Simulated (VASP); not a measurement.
# MnFeCl (P4/nmm) in VASP: a series of runs

Aim: see how the results for MnFeCl move with the level of theory and the settings. Levels: PBE+D3(BJ), LDA. Tasks: single point.

All numbers are computed with VASP 6.6.1; they aren't measurements. Logs are shortened: lines on timing, memory, paths and dates and some standing lists are left out, and cuts for length are marked.

## Step 1: The cell of the first run

It takes space group P4/nmm (No. 129, tetragonal). Conventional cell: a = 3.916 Å, b = 3.916 Å, c = 6.271 Å, α = 90.00°, β = 90.00°, γ = 90.00°. Within 3.3 Å of Fe (site symmetry -4m2) lie 4 Cl at 2.52 Å and 4 Fe at 2.77 Å and 4 Mn at 2.85 Å. Within 3.3 Å of Cl (site symmetry 4mm) lie 4 Fe at 2.52 Å and 5 Mn at 2.61 to 2.81 Å. Within 3.7 Å of Mn (site symmetry 4mm) lie 6 Cl at 2.61 to 3.66 Å and 4 Fe at 2.85 Å and 4 Mn at 3.50 Å.

## Step 2: Single point, PBE+D3(BJ)

INCAR reads:

```
SYSTEM = MnFeCl
ALGO = Normal
EDIFF = 1E-6
ENCUT = 600
GGA = PE
GGA_COMPAT = .FALSE.
ISIF = 2
ISMEAR = -1
IVDW = 12
LASPH = .TRUE.
LCHARG = .FALSE.
LREAL = .FALSE.
LWAVE = .FALSE.
NBANDS = 37
NELM = 120
PREC = Accurate
SIGMA = 0.1
```

KPOINTS reads:

```
k-points
0
G
  5 5 3
  0 0 0
```

POSCAR reads:

```
MnFeCl
1.0
    3.9156420000      0.0000000000      0.0000000000
    0.0000000000      3.9156420000      0.0000000000
    0.0000000000      0.0000000000      6.2713670000
Fe Cl Mn
2 2 2
Direct
    0.0000000000      0.0000000000      0.0000000000
    0.5000000000      0.5000000000      0.0000000000
    0.0000000000      0.5000000000      0.7460000000
    0.5000000000      0.0000000000      0.2540000000
    0.0000000000      0.5000000000      0.3293000000
    0.5000000000      0.0000000000      0.6707000000
```

Potentials or basis: VASP PAW PBE potentials, release 64 (Fe, Cl, Mn_pv).

Started as:

```console
cat potpaw_PBE.64/Fe/POTCAR potpaw_PBE.64/Cl/POTCAR potpaw_PBE.64/Mn_pv/POTCAR > POTCAR
mpirun -np 1 vasp_std > vasp.out
```

OUTCAR:

```text
SYSTEM = MnFeCl
   EDIFF = 1E-6
   ENCUT = 600
   GGA = PE
   ISIF = 2
   ISMEAR = -1
   IVDW = 12
   LASPH = .TRUE.
   LREAL = .FALSE.
   NELM = 120
   PREC = Accurate
 IVDW          = 12

 ion  position               nearest neighbor table
   1  0.000  0.000  0.000-   3 2.52   4 2.52   3 2.52   4 2.52   2 2.77   2 2.77   2 2.77   2 2.77
                             5 2.85   6 2.85   6 2.85   5 2.85
   2  0.500  0.500  0.000-   3 2.52   4 2.52   4 2.52   3 2.52   1 2.77   1 2.77   1 2.77   1 2.77
                             5 2.85   6 2.85   5 2.85   6 2.85
   3  0.000  0.500  0.746-   1 2.52   2 2.52   1 2.52   2 2.52   5 2.61   6 2.81   6 2.81   6 2.81
                             6 2.81
   4  0.500  0.000  0.254-   1 2.52   2 2.52   2 2.52   1 2.52   6 2.61   5 2.81   5 2.81   5 2.81
                             5 2.81
   5  0.000  0.500  0.329-   3 2.61   4 2.81   4 2.81   4 2.81   4 2.81   1 2.85   2 2.85   2 2.85
                             1 2.85
   6  0.500  0.000  0.671-   4 2.61   3 2.81   3 2.81   3 2.81   3 2.81   1 2.85   1 2.85   2 2.85
                             2 2.85

  LATTYP: Found a simple tetragonal cell.
 ALAT       =     3.9156420000
 C/A-ratio  =     1.6016190959

  Lattice vectors:

 A1 = (   3.9156420000,   0.0000000000,   0.0000000000)
 A2 = (   0.0000000000,   3.9156420000,   0.0000000000)
 A3 = (   0.0000000000,   0.0000000000,   6.2713670000)

Analysis of symmetry for initial positions (statically):
=====================================================================
 Subroutine PRICEL returns:
 Original cell was already a primitive cell.

 Routine SETGRP: Setting up the symmetry group for a
 simple tetragonal supercell.

 Subroutine GETGRP returns: Found 16 space group operations
 (whereof  8 operations were pure point group operations)
 out of a pool of 16 trial point group operations.

The static configuration has the point symmetry D_2d.
 The point group associated with its full space group is D_4h.

Analysis of symmetry for dynamics (positions and initial velocities):
=====================================================================
 Subroutine PRICEL returns:
 Original cell was already a primitive cell.

 Routine SETGRP: Setting up the symmetry group for a
 simple tetragonal supercell.

 Subroutine GETGRP returns: Found 16 space group operations
 (whereof  8 operations were pure point group operations)
 out of a pool of 16 trial point group operations.

The dynamic configuration has the point symmetry D_2d.
 The point group associated with its full space group is D_4h.

 Subroutine INISYM returns: Found 16 space group operations
 (whereof  8 operations are pure point group operations),
 and found     1 'primitive' translations

----------------------------------------------------------------------------------------

                                     Primitive cell

  volume of cell :      96.1542

  direct lattice vectors                    reciprocal lattice vectors
     3.915642000  0.000000000  0.000000000     0.255385962  0.000000000  0.000000000
     0.000000000  3.915642000  0.000000000     0.000000000  0.255385962  0.000000000
     0.000000000  0.000000000  6.271367000     0.000000000  0.000000000  0.159454868

  length of vectors
     3.915642000  3.915642000  6.271367000     0.255385962  0.255385962  0.159454868

  position of ions in fractional coordinates (direct lattice)
     0.000000000  0.000000000  0.000000000
     0.500000000  0.500000000  0.000000000
     0.000000000  0.500000000  0.746000000
     0.500000000  0.000000000  0.254000000
     0.000000000  0.500000000  0.329300000
     0.500000000  0.000000000  0.670700000

  ion indices of the primitive-cell ions
   primitive index   ion index
                 1           1
                 2           2
                 3           3
                 4           4
                 5           5
                 6           6

----------------------------------------------------------------------------------------

 KPOINTS: k-points

Automatic generation of k-mesh.
 Grid dimensions read from file:
 generate k-points for:    5    5    3

 Generating k-lattice:

  Cartesian coordinates                     Fractional coordinates (reciprocal lattice)
     0.051077192  0.000000000  0.000000000     0.200000000  0.000000000  0.000000000
     0.000000000  0.051077192  0.000000000     0.000000000  0.200000000  0.000000000
     0.000000000  0.000000000  0.053151623     0.000000000  0.000000000  0.333333333

  Length of vectors
     0.051077192  0.051077192  0.053151623

  Shift w.r.t. Gamma in fractional coordinates (k-lattice)
     0.000000000  0.000000000  0.000000000

 Subroutine IBZKPT returns following result:
 ===========================================

 Found     12 irreducible k-points:

 Following reciprocal coordinates:
            Coordinates               Weight
  0.000000  0.000000  0.000000      1.000000
  0.200000  0.000000  0.000000      4.000000
  0.400000  0.000000  0.000000      4.000000
  0.200000  0.200000  0.000000      4.000000
  0.400000  0.200000  0.000000      8.000000
  0.400000  0.400000  0.000000      4.000000
  0.000000  0.000000  0.333333      2.000000
  0.200000  0.000000  0.333333      8.000000
  0.400000  0.000000  0.333333      8.000000
  0.200000  0.200000  0.333333      8.000000
  0.400000  0.200000  0.333333     16.000000
  0.400000  0.400000  0.333333      8.000000
   k-points           NKPTS =     12   k-points in BZ     NKDIM =     12   number of bands    NBANDS=     37
   number of dos      NEDOS =    301   number of ions     NIONS =      6
   total plane-waves  NPLWV =  51200
   dimension x,y,z NGX =    32 NGY =   32 NGZ =   50
   dimension x,y,z NGXF=    64 NGYF=   64 NGZF=  100
   ions per type =               2   2   2
   NGX,Y,Z   is equivalent  to a cutoff of  13.59, 13.59, 13.25 a.u.
   NGXF,Y,Z  is equivalent  to a cutoff of  27.17, 27.17, 26.51 a.u.
 SYSTEM =  MnFeCl
   PREC   = accura    normal or accurate (medium, high low for compatibility)
   ISTART =      0    job   : 0-new  1-cont  2-samecut
   ICHARG =      2    charge: 1-file 2-atom 10-const
   ISPIN  =      1    spin polarized calculation?
   LNONCOLLINEAR =      F non collinear calculations
   LSORBIT =      F    spin-orbit coupling
   LASPH  =      T    aspherical Exc in radial PAW
   ENCUT  =  600.0 eV  44.10 Ry    6.64 a.u.   7.82  7.82 12.53*2*pi/ulx,y,z
   NELM   =    120;   NELMIN=  2; NELMDL= -5     # of ELM steps
   EDIFF  = 0.1E-05   stopping-criterion for ELM
   LREAL  =      F    real-space projection
   EDIFFG = 0.1E-04   stopping-criterion for IOM
   NSW    =      0    number of steps for IOM
   IBRION =     -1    ionic relax: 0-MD 1-quasi-New 2-CG
   NFREE  =      0    steps in history (QN), initial steepest desc. (CG)
   ISIF   =      2    stress and relaxation
   ISYM   =      2    0-nonsym 1-usesym 2-fastsym
   POTIM  = 0.5000    time-step for ionic-motion
   TEBEG  =    0.0;   TEEND  =   0.0 temperature during run
   PSTRESS=    0.0 pullay stress
   NELECT =      56.0000    total number of electrons
   NUPDOWN=      -1.0000    fix difference up-down
   EMIN   =  10.00;   EMAX   =-10.00  energy-range for DOS
   EFERMI =   0.00;   METHOD = LEGACY
   ISMEAR =    -1;   SIGMA  =   0.10  broadening in eV -4-tet -1-fermi 0-gaus
   EFERMI_NEDOS =   21; number of points for ismear=-14 and -15
   IALGO  =     38    algorithm
   IMIX   =      4    mixing-type and parameters
     AMIX     =   0.40;   BMIX     =  1.00
     AMIX_MAG =   1.60;   BMIX_MAG =  1.00
  volume/ion in A,a.u.               =      16.03       108.15
  Fermi-wavevector in a.u.,A,eV,Ry     =   1.367146  2.583531 25.430475  1.869087
  Thomas-Fermi vector in A             =   2.493224
   LORBIT       =      0    0 simple, 1 ext, 2 COOP (PROOUT), +10 PAW based schemes
   GGA     = PE    functional components
   LHFCALC =     F    Hartree Fock is set to
   AEXX    =    0.0000 exact exchange contribution
   IVDW    =    12    specifies the selected vdW correction
   LEPSILON=     F    determine dielectric tensor
   LRPA    =     F    only Hartree local field effects (RPA)
 non-spin polarized calculation
  energy-cutoff  :      600.00
  volume of cell :       96.15
 maximum number of plane-waves:      3221
 NGX is ok and might be reduce to    32
   NGX = 15   NGY = 15   NGZ = 25

 number of electron      55.9999995 magnetization

 Free energy of the ion-electron system (eV)
  ---------------------------------------------------
  ext. energy  EPLUGINS =         0.00000000
  ---------------------------------------------------
  free energy    TOTEN  =       -29.87959311 eV

  energy without entropy =      -29.24899456  energy(sigma->0) =      -29.56429383

 E-fermi :   6.2628     XC(G=0): -11.2160

 val. band max:        6.2530420837   @ k =   0.2000   0.2000   0.0000
 cond. band min:       6.2636897097   @ k =   0.4000   0.2000   0.3333
 fundamental gap:      0.0106476260
 Fermi energy:         6.2628024973

 k-point     1 :       0.0000    0.0000    0.0000
  band No.  band energies     occupation
      1     -41.4962      2.00000
      2     -41.4904      2.00000
      3     -41.4014      2.00000
      4     -41.4014      2.00000
      5     -41.3967      2.00000
      6     -41.3967      2.00000
[... 29 lines left out ...]
     36       8.0198      0.00000
     37      10.1025      0.00000

 k-point     2 :       0.2000    0.0000    0.0000
  band No.  band energies     occupation
      1     -41.4956      2.00000
      2     -41.4909      2.00000
      3     -41.4016      2.00000
      4     -41.4009      2.00000
      5     -41.3979      2.00000
      6     -41.3971      2.00000
[... 29 lines left out ...]
     36       8.2468      0.00000
     37      10.1605      0.00000
[... 358 lines left out ...]
     36       8.1822      0.00000
     37       9.3896      0.00000

 k-point    12 :       0.4000    0.4000    0.3333
  band No.  band energies     occupation
      1     -41.4933      2.00000
      2     -41.4928      2.00000
      3     -41.4036      2.00000
      4     -41.4032      2.00000
      5     -41.3983      2.00000
      6     -41.3978      2.00000
[... 29 lines left out ...]
     36       8.3077      0.00000
     37       9.9275      0.00000

------------------------ aborting loop because EDIFF is reached ----------------------------------------

 Edisp (eV)   -2.05394

 E8    (eV) :    -0.8551

  FORCE on cell =-STRESS in cart. coord.  units (eV):
  Direction    XX          YY          ZZ          XY          YZ          ZX
  --------------------------------------------------------------------------------------
  -------------------------------------------------------------------------------------
  Total     -11.65990   -11.65990   -17.77438     0.00000     0.00000     0.00000
  in kB    -194.28404  -194.28404  -296.16708     0.00000     0.00000     0.00000
  external pressure =     -228.25 kB  Pullay stress =        0.00 kB

 VOLUME and BASIS-vectors are now :
 -----------------------------------------------------------------------------
  energy-cutoff  :      600.00
  volume of cell :       96.15
      direct lattice vectors                 reciprocal lattice vectors
     3.915642000  0.000000000  0.000000000     0.255385962  0.000000000  0.000000000
     0.000000000  3.915642000  0.000000000     0.000000000  0.255385962  0.000000000
     0.000000000  0.000000000  6.271367000     0.000000000  0.000000000  0.159454868

 POSITION                                       TOTAL-FORCE (eV/Angst)
 -----------------------------------------------------------------------------------
      0.00000      0.00000      0.00000         0.000000     -0.000000      0.000000
      1.95782      1.95782      0.00000         0.000000      0.000000      0.000000
      0.00000      1.95782      4.67844         0.000000      0.000000     -0.540012
      1.95782      0.00000      1.59293         0.000000     -0.000000      0.540012
      0.00000      1.95782      2.06516        -0.000000      0.000000     -0.870027
      1.95782      0.00000      4.20621         0.000000      0.000000      0.870027
 -----------------------------------------------------------------------------------
    total drift:                                0.000000     -0.000000     -0.000000

  FREE ENERGIE OF THE ION-ELECTRON SYSTEM (eV)
  ---------------------------------------------------
  free  energy   TOTEN  =       -31.9335316180 eV

  energy  without entropy=      -31.3029330645  energy(sigma->0) =      -31.61823234
```

It took 1.9 min on 1 thread of Intel Xeon 8259CL, shared host; peak memory 0.24 GiB.

Results:

```
Free energy                : -31.9335 eV
Pressure                   : -22.8 GPa
Largest force              : 0.870 eV/Å
Band gap on the k mesh     : zero (bands 28 and 29 overlap by 0.20 eV)
Dispersion energy per atom : -0.342 eV
```

Forces in eV/Å, atoms in the order of the input:
```
Fe   0.000  0.000  0.000
Fe   0.000  0.000  0.000
Cl   0.000  0.000 -0.540
Cl   0.000  0.000  0.540
Mn   0.000  0.000 -0.870
Mn   0.000  0.000  0.870
```

Stress tensor (GPa, compression positive):
```
-19.43   0.00   0.00
  0.00 -19.43   0.00
  0.00   0.00 -29.62
```

Caveat: three body term missing; the stress differs along the axes, from -30 to -19 GPa; the run has no spin polarisation.

## Step 3: Single point, LDA

INCAR reads:

```
SYSTEM = MnFeCl
  PREC = Accurate
  ENCUT = 600
  EDIFF = 1E-6
  ISMEAR = -1
  SIGMA = 0.005
  LREAL = .FALSE.
  LASPH = .TRUE.
  NELM = 120
  ALGO = Normal
  ISIF = 2
  LWAVE = .FALSE.
  LCHARG = .FALSE.
  GGA = CA
  NBANDS = 37
  GGA_COMPAT = .FALSE.
```

KPOINTS reads:

```
regular mesh
0
G
  5 5 3
  0 0 0
```

POSCAR is that of step 2.

Potentials or basis: VASP PAW LDA potentials, release 64 (Fe, Cl, Mn_pv).

Started as:

```console
cat potpaw_LDA.64/Fe/POTCAR potpaw_LDA.64/Cl/POTCAR potpaw_LDA.64/Mn_pv/POTCAR > POTCAR
mpirun -np 1 vasp_std > vasp.out
```

Wall time 1.8 min (1 thread of Intel Xeon 8259CL, shared host); peak memory 0.21 GiB.

It converged, with:

| Quantity | Value |
| --- | --- |
| Free energy | -34.4372 eV |
| Pressure | -28.7 GPa |
| Largest force | 0.972 eV/Å |
| Band gap on the k mesh | zero (bands 28 and 29 overlap by 0.22 eV) |

Forces on the atoms (eV/Å):
```
Fe   0.000  0.000  0.000
Fe   0.000  0.000  0.000
Cl   0.000  0.000 -0.208
Cl   0.000  0.000  0.208
Mn   0.000  0.000 -0.972
Mn   0.000  0.000  0.972
```

Stress tensor (GPa, compression positive):
```
-24.63   0.00   0.00
  0.00 -24.63   0.00
  0.00   0.00 -36.74
```

Levels at points of the mesh, in eV from the Fermi level:
```tsv
k point	band 25	band 26	band 27	band 28	band 29	band 30	band 31	band 32
(0.00, 0.00, 0.00)	-0.49	-0.31	-0.21	-0.21	-0.16	-0.06	0.06	0.13
```

Caveat: the stress differs along the axes, from -37 to -25 GPa; the run has no spin polarisation. Spin polarisation is off, so any magnetic state and its effect on volume and gap are missing.
